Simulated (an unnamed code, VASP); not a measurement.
**One calculation of Mo, two programs**

```
CELL_PARAMETERS angstrom
-1.58020 1.58020 1.58020
1.58020 -1.58020 1.58020
1.58020 1.58020 -1.58020
ATOMIC_POSITIONS crystal
Mo 0.00000 0.00000 0.00000
```

Alike in both runs: functional PBE; k mesh 18 × 18 × 18; occupations gaussian, width 0.1 eV; no spin polarisation.

The unnamed code relaxed the structure, and its values are those at the end. VASP's run is a single point on that final structure, the one shown.

```csv
,VASP,unnamed code
version,VASP 6.6.1,unnamed code
potentials or method,"VASP PAW PBE potentials, release 64 (Mo_sv)","scalar-relativistic, plane waves, PAW"
plane-wave cutoff (eV),500,600
valence electrons in the cell,14,14
```

The unnamed code gave:

```
gap on the k mesh at the Fermi level (eV) : none
pressure (GPa)                            : 0.0
```

Problem. What did VASP give for the same quantities?

Solution. gap on the k mesh at the Fermi level (eV): none; pressure (GPa): 0.5.

A gap of «none» marks a metal or a gap that the smearing closes. The functional is the same, so the differences come from potentials, cutoffs and numerics.

Time and hardware:

|  | unnamed code | VASP |
| --- | --- | --- |
| wall time | 14 s | not given |
| run on | 4 threads | 1 core |
| processor | AMD EPYC (Zen 3) | AMD EPYC 7R13 |
| launch command | `dft run input.yaml --threads 4 --pin off --max-ram 12288MiB --backend cpu --events-out ev --progress --plain --runs-dir out` | `mpirun -np 1 vasp_std > vasp.out` |

Each run was timed once on a shared host, so it is rough. The unnamed code's time covers its whole relaxation, of 4 steps. The unnamed code was a development build.
